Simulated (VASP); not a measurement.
A run of VASP 6.6.1 is set up as follows.

Contents of POSCAR:

```
Al2O3
1.0
    2.3802500000      1.3742379782      4.3318666667
   -2.3802500000      1.3742379782      4.3318666667
    0.0000000000     -2.7484759565      4.3318666667
Al O
4 6
Direct
    0.3521600000      0.3521600000      0.3521600000
    0.1478400000      0.1478400000      0.1478400000
    0.6478400000      0.6478400000      0.6478400000
    0.8521600000      0.8521600000      0.8521600000
    0.5566800000      0.9433200000      0.2500000000
    0.2500000000      0.5566800000      0.9433200000
    0.9433200000      0.2500000000      0.5566800000
    0.4433200000      0.0566800000      0.7500000000
    0.7500000000      0.4433200000      0.0566800000
    0.0566800000      0.7500000000      0.4433200000
```

Contents of INCAR.step1:

```
SYSTEM = Al2O3
PREC = Accurate
ENCUT = 600
ISMEAR = 0
SIGMA = 0.01
LREAL = .FALSE.
LASPH = .TRUE.
NELM = 100
GGA = PE
ALGO = Normal
EDIFF = 1E-4
LWAVE = .TRUE.
LCHARG = .FALSE.
```

INCAR.step2

```
SYSTEM = Al2O3
PREC = Accurate
ENCUT = 600
EDIFF = 1E-7
ISMEAR = 0
SIGMA = 0.01
LREAL = .FALSE.
LASPH = .TRUE.
NELM = 100
ALGO = Normal
ISIF = 3
LWAVE = .FALSE.
LCHARG = .FALSE.
METAGGA = R2SCAN
LMIXTAU = .TRUE.
IBRION = 2
NSW = 80
EDIFFG = -0.002
ISTART = 1
```

File KPOINTS:

```
regular mesh
0
G
  5 5 5
  0 0 0
```

Potentials or basis: VASP PAW PBE potentials, release 64 (Al, O).

Launch:

```bash
$ cat potpaw_PBE.64/Al/POTCAR potpaw_PBE.64/O/POTCAR > POTCAR
$ cp INCAR.step1 INCAR
$ mpirun -np 1 vasp_std > vasp.out
$ cp INCAR.step2 INCAR
$ mpirun -np 1 vasp_std > vasp.out
```

(1) Estimate the relaxed cell.

(2) Estimate the relaxed volume.

(3) Predict the space group after relaxing (to 0.1 Å).

## Answers

(1) a = 5.124 Å, b = 5.124 Å, c = 5.124 Å, α = 55.28°, β = 55.28°, γ = 55.28°.

(2) 8.47 Å³/atom.

(3) R-3c (No. 167).

Caveat: the PAW data sets were made with another functional, which shifts forces and pressure a little.

Cost: the r2SCAN cell relaxation behind this (10 atoms in its input) took 12 min of wall time on one MPI rank of Intel Xeon 6975P-C (Granite Rapids). The host was shared, so the time is rough.
